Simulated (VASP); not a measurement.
Runs of VASP 6.6.1 on Fe. The structure is that of space group P6_3/mmc (No. 194), or close to it. The cells are those of the table. This isn't the form of Fe at room conditions, which is bcc.

```csv
cell,gap on the mesh (eV),pressure (GPa)
"a = 2.434, b = 2.434, c = 3.765 Å, angles 90.0, 90.0, 120.0°, 2 atoms",none,(a)
"a = 2.434, b = 2.434, c = 3.688 Å, angles 90.0, 90.0, 120.0°, 2 atoms",none,(b)
"a = 2.434, b = 2.434, c = 3.996 Å, angles 90.0, 90.0, 120.0°, 2 atoms",none,-12.9
"a = 2.434, b = 2.434, c = 3.957 Å, angles 90.0, 90.0, 120.0°, 2 atoms",none,-10.4
"a = 2.434, b = 2.434, c = 3.880 Å, angles 90.0, 90.0, 120.0°, 2 atoms",none,-4.7
```

Alike in all rows: task single point; level PBEsol; potentials or basis VASP PAW PBE potentials, release 64 (Fe); no spin polarisation; k mesh 24 × 24 × 12; cutoff (eV) 520; smearing gaussian 0.15 eV.

Problem. Fill in the values left out.

Solution. (a) 5.2; (b) 13.4.

Caveats: the PAW data sets were made with another functional, which shifts forces and pressure a little; the run has no spin polarisation; the cell stands under tension (at least some runs); the cell stands under pressure (at least some runs).

A gap of «none» marks levels without a gap at the run's occupations.

Cost: 5 timed runs behind this (PBEsol single point; inputs of 2 atoms) took 55 to 75 s of wall time each (median 63 s), on one MPI rank of Intel Xeon Platinum 8488C (Sapphire Rapids). Launch command: `mpirun -np 1 vasp_std > vasp.out`. The hosts were shared, so the times are rough.
